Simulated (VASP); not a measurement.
A run of VASP 6.6.1 is set up as follows.

Contents of INCAR:

```
PREC = Accurate
ENCUT = 520
EDIFF = 1E-6
ISMEAR = -1
SIGMA = 0.05
LREAL = False
LASPH = True
NELM = 150
ALGO = Normal
ISIF = 2
LWAVE = False
LCHARG = True
ISPIN = 2
MAGMOM = 0 0 4 4
LORBIT = 11
LMAXMIX = 4
GGA = PS
LELF = True
LVHAR = True
NBANDS = 30
```

The input KPOINTS:

```
regular mesh
0
Gamma
  8 8 5
```

File POSCAR:

```
MnAs
1.0
    3.7100000000      0.0000000000      0.0000000000
   -1.8550000000      3.2129542480      0.0000000000
    0.0000000000      0.0000000000      5.6910000000
As Mn
2 2
Direct
    0.6666666667      0.3333333333      0.7500000000
    0.3333333333      0.6666666667      0.2500000000
    0.0000000000      0.0000000000      0.5000000000
    0.0000000000      0.0000000000      0.0000000000
```

Potentials or basis: VASP PAW PBE potentials, release 64 (As, Mn_pv).

Run with:

```console
$ cat potpaw_PBE.64/As/POTCAR potpaw_PBE.64/Mn_pv/POTCAR > POTCAR
$ mpirun -np 1 vasp_std > vasp.out
```

(1) Predict the site moments.

(2) What does it give for the pressure?

(3) What does it give for the net moment?

Answers

(1) As -0.12; Mn +3.16 μB.

(2) -8.5 GPa.

(3) 6.22 μB per cell.

Caveat: the cell stands under tension; the PAW data sets were made with another functional, which shifts forces and pressure a little.

Time and hardware: the PBEsol single point behind this (4 atoms in its input) took 61 s of wall time on one MPI rank of Intel Xeon 6975P-C (Granite Rapids). The host was shared with other jobs, which can slow a run.
